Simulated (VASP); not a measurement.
Input of a VASP 6.6.1 run:

File INCAR:

```
PREC = Accurate
ENCUT = 520
EDIFF = 1E-7
ISMEAR = 0
SIGMA = 0.2
LREAL = F
LASPH = T
NELM = 80
ALGO = Normal
ISIF = 2
LWAVE = F
LCHARG = F
GGA = PE
NBANDS = 29
```

Contents of KPOINTS:

```
regular mesh
0
Gamma
  8 6 2
```

The input POSCAR:

```
Al4O
1.0
   -1.3426229903     -2.5636457931      0.0000000000
   -4.0278689709      2.5636457931      0.0000000000
    0.0000000000      0.0000000000    -11.4696092974
Al O
8 2
Direct
    0.5000000000      0.5000000000      0.6231562752
    1.0000000000      0.0000000000      0.6231562752
    0.0000000000      1.0000000000      0.3768437248
    0.5000000000      0.5000000000      0.3768437248
    0.0000000000      1.0000000000      0.1287935275
    0.5000000000      0.5000000000      0.1287935275
    0.5000000000      0.5000000000      0.8712064725
    1.0000000000      0.0000000000      0.8712064725
    0.7500000000      0.7500000000      1.0000000000
    0.2500000000      0.2500000000      1.0000000000
```

Potentials or basis: VASP PAW PBE potentials, release 64 (Al, O).

Run with:

```sh
$ cat potpaw_PBE.64/Al/POTCAR potpaw_PBE.64/O/POTCAR > POTCAR
$ mpirun -np 1 vasp_std > vasp.out
```

**Question.** Estimate the largest force.

**Answer.** 0.079 eV/Å.

**Question.** Estimate the pressure.

**Answer.** 0.0 GPa.

**Question.** Estimate the band gap on the k mesh.

**Answer.** Zero (bands 18 and 19 overlap by 2.34 eV).

Stress tensor (GPa, compression positive):
```
 0.49 -1.21  0.00
-1.21 -0.25  0.00
 0.00  0.00 -0.27
```

Timing: the PBE single point behind this (10 atoms in its input) took 2.9 min (wall time) on one MPI rank of AMD EPYC 9R14 (Zen 4). The host was shared, so the time is rough.
